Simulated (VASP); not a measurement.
# WS2 (P-3m1) in VASP: settings compared

WS2 is run at these levels: PBE, PBE+D3(BJ), LDA; tasks: single point.

Program: VASP 6.6.1. These are calculated values, not measurements. Logs are shortened: lines on timing, memory, paths and dates and some standing lists are left out, and cuts for length are marked.

**1. The cell of the first run**

The structure is trigonal, space group P-3m1 (No. 164). The conventional cell has a = 3.229 Å, b = 3.229 Å, c = 5.994 Å, α = 90.00°, β = 90.00°, γ = 120.00°. W (site symmetry -3m) has 6 S at 2.42 Å and 6 W at 3.23 Å within 3.3 Å. Within 3.3 Å of S (site symmetry 3m) lie 3 W at 2.42 Å and 6 S at 3.23 Å.

**2. Single point, PBE**

File INCAR:

```
ALGO = Normal
EDIFF = 1E-6
ENCUT = 500
GGA = PE
GGA_COMPAT = F
ISIF = 2
ISMEAR = 1
LASPH = T
LCHARG = T
LELF = T
LREAL = F
LVHAR = T
LWAVE = F
NBANDS = 20
NELM = 120
PREC = Accurate
SIGMA = 0.05
```

File KPOINTS:

```
k-points
0
Gamma
  6 6 4
```

File POSCAR:

```
WS2
1.0
    3.2287644061      0.0000000000      0.0000000000
   -1.6143822031      2.7961919985      0.0000000000
    0.0000000000      0.0000000000      5.9936451124
W S
1 2
Direct
    0.0000000000      0.0000000000      0.0000000000
    0.3333333333      0.6666666667      0.2566832689
    0.6666666667      0.3333333333      0.7433167311
```

Potentials or basis: VASP PAW PBE potentials, release 64 (W_sv, S).

On the command line:

```bash
cat potpaw_PBE.64/W_sv/POTCAR potpaw_PBE.64/S/POTCAR > POTCAR
mpirun -np 1 vasp_std > vasp.out
```

OUTCAR:

```text
EDIFF = 1E-6
   ENCUT = 500
   GGA = PE
   ISIF = 2
   ISMEAR = 1
   LASPH = T
   LREAL = F
   NELM = 120
   PREC = Accurate

 ion  position               nearest neighbor table
   1  0.000  0.000  0.000-   2 2.42   3 2.42   3 2.42   2 2.42   3 2.42   2 2.42
   2  0.333  0.667  0.257-   1 2.42   1 2.42   1 2.42
   3  0.667  0.333  0.743-   1 2.42   1 2.42   1 2.42

  LATTYP: Found a hexagonal cell.
 ALAT       =     3.2287644061
 C/A-ratio  =     1.8563277956

  Lattice vectors:

 A1 = (   3.2287644061,   0.0000000000,   0.0000000000)
 A2 = (  -1.6143822031,   2.7961919985,   0.0000000000)
 A3 = (   0.0000000000,   0.0000000000,   5.9936451124)

Analysis of symmetry for initial positions (statically):
=====================================================================
 Subroutine PRICEL returns:
 Original cell was already a primitive cell.

 Routine SETGRP: Setting up the symmetry group for a
 hexagonal supercell.

 Subroutine GETGRP returns: Found 12 space group operations
 (whereof 12 operations were pure point group operations)
 out of a pool of 24 trial point group operations.

The static configuration has the point symmetry D_3d.

Analysis of symmetry for dynamics (positions and initial velocities):
=====================================================================
 Subroutine PRICEL returns:
 Original cell was already a primitive cell.

 Routine SETGRP: Setting up the symmetry group for a
 hexagonal supercell.

 Subroutine GETGRP returns: Found 12 space group operations
 (whereof 12 operations were pure point group operations)
 out of a pool of 24 trial point group operations.

The dynamic configuration has the point symmetry D_3d.

 Subroutine INISYM returns: Found 12 space group operations
 (whereof 12 operations are pure point group operations),
 and found     1 'primitive' translations

----------------------------------------------------------------------------------------

                                     Primitive cell

  volume of cell :      54.1121

  direct lattice vectors                    reciprocal lattice vectors
     3.228764406  0.000000000  0.000000000     0.309716001  0.178814617  0.000000000
    -1.614382203  2.796191998  0.000000000     0.000000000  0.357629233  0.000000000
     0.000000000  0.000000000  5.993645112     0.000000000  0.000000000  0.166843378

  length of vectors
[... 80 lines left out ...]
   LASPH  =      T    aspherical Exc in radial PAW
   ENCUT  =  500.0 eV  36.75 Ry    6.06 a.u.   5.89  5.89 10.93*2*pi/ulx,y,z
   NELM   =    120;   NELMIN=  2; NELMDL= -5     # of ELM steps
   EDIFF  = 0.1E-05   stopping-criterion for ELM
   LREAL  =      F    real-space projection
   EDIFFG = 0.1E-04   stopping-criterion for IOM
   NSW    =      0    number of steps for IOM
   IBRION =     -1    ionic relax: 0-MD 1-quasi-New 2-CG
   NFREE  =      0    steps in history (QN), initial steepest desc. (CG)
   ISIF   =      2    stress and relaxation
   ISYM   =      2    0-nonsym 1-usesym 2-fastsym
   POTIM  = 0.5000    time-step for ionic-motion
   TEBEG  =    0.0;   TEEND  =   0.0 temperature during run
   PSTRESS=    0.0 pullay stress
   NELECT =      26.0000    total number of electrons
   NUPDOWN=      -1.0000    fix difference up-down
   EMIN   =  10.00;   EMAX   =-10.00  energy-range for DOS
   EFERMI =   0.00;   METHOD = LEGACY
   ISMEAR =     1;   SIGMA  =   0.05  broadening in eV -4-tet -1-fermi 0-gaus
   EFERMI_NEDOS =   21; number of points for ismear=-14 and -15
   IALGO  =     38    algorithm
   IMIX   =      4    mixing-type and parameters
     AMIX     =   0.40;   BMIX     =  1.00
     AMIX_MAG =   1.60;   BMIX_MAG =  1.00
  volume/ion in A,a.u.               =      18.04       121.72
  Fermi-wavevector in a.u.,A,eV,Ry     =   1.282236  2.423074 22.369721  1.644128
  Thomas-Fermi vector in A             =   2.414559
   LORBIT       =      0    0 simple, 1 ext, 2 COOP (PROOUT), +10 PAW based schemes
   GGA     = PE    functional components
   LHFCALC =     F    Hartree Fock is set to
   AEXX    =    0.0000 exact exchange contribution
   IVDW    =     0    specifies the selected vdW correction
   LEPSILON=     F    determine dielectric tensor
   LRPA    =     F    only Hartree local field effects (RPA)
 non-spin polarized calculation
 Methfessel and Paxton  Order N= 1 SIGMA  =   0.05
  energy-cutoff  :      500.00
  volume of cell :       54.11
 maximum number of plane-waves:      1392
   NGX = 11   NGY = 11   NGZ = 21

 number of electron      26.0000002 magnetization

 Free energy of the ion-electron system (eV)
  ---------------------------------------------------
  ext. energy  EPLUGINS =         0.00000000
  ---------------------------------------------------
  free energy    TOTEN  =       -22.77999932 eV

  energy without entropy =      -22.77969994  energy(sigma->0) =      -22.77989953

 E-fermi :   7.4853     XC(G=0): -10.8907

 val. band max:        7.2529603606   @ k =   0.0000   0.0000   0.2500
 cond. band min:       7.5070838839   @ k =   0.1667   0.1667   0.5000
 fundamental gap:      0.2541235233
 Fermi energy:         7.4852613117

 k-point     1 :       0.0000    0.0000    0.0000
  band No.  band energies     occupation
      1     -67.4542      2.00000
      2     -31.6201      2.00000
      3     -31.6201      2.00000
      4     -31.5668      2.00000
      5      -8.1042      2.00000
      6      -6.1399      2.00000
[... 541 lines left out ...]
     19      14.9835      0.00000
     20      15.3823      0.00000

------------------------ aborting loop because EDIFF is reached ----------------------------------------

  FORCE on cell =-STRESS in cart. coord.  units (eV):
  Direction    XX          YY          ZZ          XY          YZ          ZX
  --------------------------------------------------------------------------------------
  -------------------------------------------------------------------------------------
  Total        0.6609224      0.6609224      1.7488721     -0.0000000      0.0000000     -0.0000000
  in kB       19.5689135     19.5689135     51.7814576     -0.0000000      0.0000000     -0.0000000
  external PRESSURE =      30.3064282 kB  Pullay stress =       0.0000000 kB

 VOLUME and BASIS-vectors are now :
 -----------------------------------------------------------------------------
  energy-cutoff  :      500.00
  volume of cell :       54.11
      direct lattice vectors                 reciprocal lattice vectors
     3.228764406  0.000000000  0.000000000     0.309716001  0.178814617  0.000000000
    -1.614382203  2.796191998  0.000000000     0.000000000  0.357629233  0.000000000
     0.000000000  0.000000000  5.993645112     0.000000000  0.000000000  0.166843378

 POSITION                                       TOTAL-FORCE (eV/Angst)
 -----------------------------------------------------------------------------------
      0.00000      0.00000      0.00000         0.000000     -0.000000     -0.000000
     -0.00000      1.86413      1.53847        -0.000000      0.000000      0.263841
      1.61438      0.93206      4.45518         0.000000     -0.000000     -0.263841
 -----------------------------------------------------------------------------------
    total drift:                                0.000000      0.000000      0.000000

  FREE ENERGIE OF THE ION-ELECTRON SYSTEM (eV)
  ---------------------------------------------------
  free  energy   TOTEN  =       -22.7799993165 eV

  energy  without entropy=      -22.7796999448  energy(sigma->0) =      -22.77989953
```

Wall time 26 s (1 thread of AMD EPYC 7R43 (Zen 3), shared host); peak memory 0.14 GiB.

What came out:

| Item | Value |
| --- | --- |
| Free energy | -22.7800 eV |
| Pressure | 3.0 GPa |
| Largest force | 0.264 eV/Å |
| Band gap on the k mesh | zero (bands 13 and 14 overlap by 1.44 eV) |

Forces on the atoms (eV/Å):
```
W    0.000  0.000  0.000
S    0.000  0.000  0.264
S    0.000  0.000 -0.264
```

Stress tensor (GPa, compression positive):
```
1.96 0.00 0.00
0.00 1.96 0.00
0.00 0.00 5.18
```

Caveat: the k points lie up to 0.37 Å⁻¹ apart, too coarse for converged energies and pressures of a metal; spin-orbit coupling is left out, which moves the levels of the heavy elements; this functional lacks dispersion, which binds layers or chains, so the pressure and a relaxed spacing across them are unreliable.

**3. Single point, PBE+D3(BJ)**

File INCAR:

```
SYSTEM = WS2
PREC     = Accurate       ! precision mode
ENCUT    = 500            ! plane-wave cutoff, eV
EDIFF    = 1E-6           ! SCF threshold, eV
ISMEAR   = -1             ! smearing method
SIGMA    = 0.02           ! smearing width, eV
LREAL    = .False.        ! projectors in reciprocal space
LASPH    = .True.         ! aspherical terms in the spheres
NELM     = 120            ! most SCF steps
ALGO     = Normal         ! electronic algorithm
ISIF     = 2              ! what is computed and relaxed
LWAVE    = .False.        ! write WAVECAR
LCHARG   = .True.         ! write CHGCAR
GGA      = PE             ! functional
IVDW     = 12             ! dispersion correction
LELF     = .True.         ! ELF
LVHAR    = .True.       
NBANDS   = 20             ! bands
GGA_COMPAT= .False.
```

File KPOINTS:

```
Automatic mesh
0
Gamma
  6 6 4
  0 0 0
```

POSCAR is that of step 2.

Potentials or basis: VASP PAW PBE potentials, release 64 (W_sv, S).

On the command line:

```bash
cat potpaw_PBE.64/W_sv/POTCAR potpaw_PBE.64/S/POTCAR > POTCAR
mpirun -np 1 vasp_std > vasp.out
```

Wall time 24 s (1 thread of AMD EPYC 7R43 (Zen 3), shared host); peak memory 0.15 GiB.

Results (log left out):

```yaml
Free_energy: -24.0442 eV
Pressure: -0.9 GPa
Largest_force: 0.275 eV/Å
Band_gap_on_the_k_mesh: zero (bands 13 and 14 overlap by 1.44 eV)
Dispersion_energy_per_atom: -0.421 eV
```

Forces on the atoms (eV/Å):
```
W    0.000  0.000  0.000
S    0.000  0.000  0.275
S    0.000  0.000 -0.275
```

Stress tensor (GPa, compression positive):
```
-1.89  0.00  0.00
 0.00 -1.89  0.00
 0.00  0.00  1.15
```

Levels at points of the mesh, in eV from the Fermi level:
| k point | band 11 | band 12 | band 13 | band 14 | band 15 | band 16 |
| --- | --- | --- | --- | --- | --- | --- |
| (0.00, 0.00, 0.00) | -1.08 | -0.82 | -0.82 | -0.59 | -0.59 | 3.36 |
| (0.50, 0.00, 0.00) | -3.78 | -2.19 | -1.77 | 1.53 | 2.26 | 3.58 |
| (0.00, 0.00, 0.50) | -0.83 | -0.83 | -0.72 | -0.72 | 0.14 | 3.70 |
| (0.50, 0.00, 0.50) | -2.59 | -2.31 | -1.91 | 1.52 | 2.27 | 3.61 |

Caveat: the k points lie up to 0.37 Å⁻¹ apart, too coarse for converged energies and pressures of a metal; spin-orbit coupling is left out, which moves the levels of the heavy elements.

[end of part 1 of 2]

The gap in the log of VASP goes by the Fermi energy; the results here count the filled bands.